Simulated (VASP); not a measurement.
# Pt (Fm-3m) in VASP: notebook, part 2 of 2

VASP 6.6.1. Earlier steps stand in the parts before.

### 3 Single point, PBE

This run uses another cell than the first one, of 15.64 Å³/atom.

INCAR reads:

```
PREC = Accurate ; ENCUT = 500
EDIFF = 1E-6 ; ISMEAR = 0
SIGMA = 0.1 ; LREAL = F
LASPH = T ; NELM = 120
ALGO = Normal ; ISIF = 2
LWAVE = F ; LCHARG = T
GGA = PE ; LELF = T
LVHAR = T ; NBANDS = 11
GGA_COMPAT = F
```

KPOINTS reads:

```
Automatic mesh
0
Gamma
  18 18 18
```

POSCAR reads:

```
Pt
1.0
    0.0000000000      1.9849661992      1.9849661992
    1.9849661992      0.0000000000      1.9849661992
    1.9849661992      1.9849661992      0.0000000000
Pt
1
Direct
    0.0000000000      0.0000000000      0.0000000000
```

Potentials or basis: VASP PAW PBE potentials, release 64 (Pt).

The run is started by

```bash
> cat potpaw_PBE.64/Pt/POTCAR > POTCAR
> mpirun -np 1 vasp_std > vasp.out
```

OUTCAR:

```text
PREC = Accurate
   ENCUT = 500
   EDIFF = 1E-6
   ISMEAR = 0
   LREAL = F
   LASPH = T
   NELM = 120
   ISIF = 2
   GGA = PE

 ion  position               nearest neighbor table
   1  0.000  0.000  0.000-

  LATTYP: Found a face centered cubic cell.
 ALAT       =     3.9699323984

  Lattice vectors:

 A1 = (   0.0000000000,   1.9849661992,   1.9849661992)
 A2 = (   1.9849661992,   0.0000000000,   1.9849661992)
 A3 = (   1.9849661992,   1.9849661992,   0.0000000000)
[... 513 lines left out ...]
     10      32.7731      0.00000
     11      33.9765      0.00000

 [... further k-points ...]

------------------------ aborting loop because EDIFF is reached ----------------------------------------

  FORCE on cell =-STRESS in cart. coord.  units (eV):
  Direction    XX          YY          ZZ          XY          YZ          ZX
  --------------------------------------------------------------------------------------
  -------------------------------------------------------------------------------------
  Total       -0.0429577     -0.0429577     -0.0429577     -0.0000000      0.0000000      0.0000000
  in kB       -4.4000991     -4.4000991     -4.4000991     -0.0000000      0.0000000      0.0000000
  external PRESSURE =      -4.4000991 kB  Pullay stress =       0.0000000 kB

 VOLUME and BASIS-vectors are now :
 -----------------------------------------------------------------------------
  energy-cutoff  :      500.00
  volume of cell :       15.64
      direct lattice vectors                 reciprocal lattice vectors
     0.000000000  1.984966199  1.984966199    -0.251893458  0.251893458  0.251893458
     1.984966199  0.000000000  1.984966199     0.251893458 -0.251893458  0.251893458
     1.984966199  1.984966199  0.000000000     0.251893458  0.251893458 -0.251893458

 POSITION                                       TOTAL-FORCE (eV/Angst)
 -----------------------------------------------------------------------------------
      0.00000      0.00000      0.00000         0.000000      0.000000      0.000000
 -----------------------------------------------------------------------------------
    total drift:                                0.000000      0.000000      0.000000

  FREE ENERGIE OF THE ION-ELECTRON SYSTEM (eV)
  ---------------------------------------------------
  free  energy   TOTEN  =        -6.0999667526 eV

  energy  without entropy=       -6.0886940754  energy(sigma->0) =       -6.09433041
```

OSZICAR:

```text
N       E                     dE             d eps       ncg     rms          rms(c)
DAV:   1     0.377637674154E+02    0.37764E+02   -0.51666E+03  4429   0.809E+02
DAV:   2    -0.588826816463E+01   -0.43652E+02   -0.41744E+02  4975   0.171E+02
DAV:   3    -0.648015585276E+01   -0.59189E+00   -0.58852E+00  4970   0.188E+01
DAV:   4    -0.648253059567E+01   -0.23747E-02   -0.23746E-02  4941   0.141E+00
DAV:   5    -0.648255037150E+01   -0.19776E-04   -0.19778E-04  5034   0.119E-01    0.116E+01
DAV:   6    -0.613763337567E+01    0.34492E+00   -0.82943E-01  4593   0.717E+00    0.613E+00
DAV:   7    -0.610316977407E+01    0.34464E-01   -0.13112E-01  4947   0.278E+00    0.249E+00
DAV:   8    -0.610019277150E+01    0.29770E-02   -0.56759E-03  4650   0.639E-01    0.570E-01
DAV:   9    -0.609996457580E+01    0.22820E-03   -0.22505E-04  4791   0.128E-01    0.499E-02
DAV:  10    -0.609996694020E+01   -0.23644E-05   -0.53728E-06  5278   0.177E-02    0.666E-03
DAV:  11    -0.609996675261E+01    0.18760E-06   -0.33736E-08  2598   0.181E-03
   1 F= -.60999668E+01 E0= -.60943304E+01  d E =-.112727E-01
```

Wall time 25 s (1 thread of Intel Xeon 8481C, shared host); peak memory 0.15 GiB.

What came out:

* Free energy: -6.1000 eV
* Pressure: -0.4 GPa
* Band gap on the k mesh: zero (bands 5 and 6 overlap by 2.09 eV)

Caveat: spin-orbit coupling is left out, which moves the levels of the heavy elements.

### 4 Relaxation of cell and atoms, PBE

INCAR reads:

```
SYSTEM = Pt
PREC = Accurate
ENCUT = 500
EDIFF = 1E-7
ISMEAR = 0
SIGMA = 0.1
LREAL = .FALSE.
LASPH = .TRUE.
NELM = 120
ALGO = Normal
ISIF = 3
LWAVE = .FALSE.
LCHARG = .FALSE.
GGA = PE
IBRION = 2
NSW = 100
EDIFFG = -0.002
GGA_COMPAT = .FALSE.
NELMIN = 4
```

KPOINTS reads:

```
regular mesh
0
G
  18 18 18
  0 0 0
```

POSCAR reads:

```
Pt
1.0
    0.0000000000      1.9836070085      1.9836070085
    1.9836070085      0.0000000000      1.9836070085
    1.9836070085      1.9836070085      0.0000000000
Pt
1
Direct
    0.0000000000      0.0000000000      0.0000000000
```

The run is started by

```bash
> cat potpaw_PBE.64/Pt/POTCAR > POTCAR
> mpirun -np 1 vasp_std > vasp.out
```

It took 35 s on 1 thread of Intel Xeon 8481C, shared host; peak memory 0.15 GiB.

It converged, with:

```yaml
Free_energy: -6.1000 eV
Relaxed_volume: 15.61 Å³/atom
Relaxed_cell: a = 2.805 Å, b = 2.805 Å, c = 2.805 Å, α = 60.00°, β = 60.00°, γ = 60.00°
Space_group_after_relaxing_to_0.1_Å: Fm-3m (No. 225)
Energy_gained_by_relaxing: 0.0 meV/atom
Ionic_steps: 3
Pressure_after_relaxing: 0.0 GPa
Band_gap_on_the_k_mesh: zero (bands 5 and 6 overlap by 2.10 eV)
```

Final structure:
```
Pt
1.0
     0.00000    1.98374    1.98374
     1.98374    0.00000    1.98374
     1.98374    1.98374    0.00000
Pt
1
Direct
  0.00000 0.00000 0.00000
```

Levels at points of the mesh, in eV from the Fermi level:
```csv
k point,band 1,band 2,band 3,band 4,band 5,band 6,band 7,band 8,band 9
"(0.00, 0.00, 0.00)",-9.83,-3.58,-3.58,-3.58,-1.55,-1.55,14.73,19.50,19.50
"(0.50, 0.00, 0.00)",-6.97,-3.64,-3.64,-0.33,0.03,0.03,5.58,14.29,18.74
"(0.50, 0.50, 0.00)",-6.70,-6.26,0.00,0.45,0.45,1.85,8.51,11.28,11.28
```

Caveat: spin-orbit coupling is left out, which moves the levels of the heavy elements.

### 5 Summary

```tsv
task	cell	k mesh	gap on the mesh (eV)	pressure (GPa)
single point	a = 2.805 Å, angles 60.0°, 1 atom	8 × 8 × 8	none	-0.6
single point	a = 2.807 Å, angles 60.0°, 1 atom	18 × 18 × 18	none	-0.4
relaxation of cell and atoms	relaxed from a = 2.805 Å, angles 60.0°, 1 atom	18 × 18 × 18	none	0.0
```

Alike in all rows: level PBE; potentials or basis VASP PAW PBE potentials, release 64 (Pt); no spin polarisation; cutoff (eV) 500; smearing gaussian 0.1 eV.

Caveats: spin-orbit coupling is left out, which moves the levels of the heavy elements.

Total energies depend on the potentials used, so only differences within one code and one set of settings carry meaning.
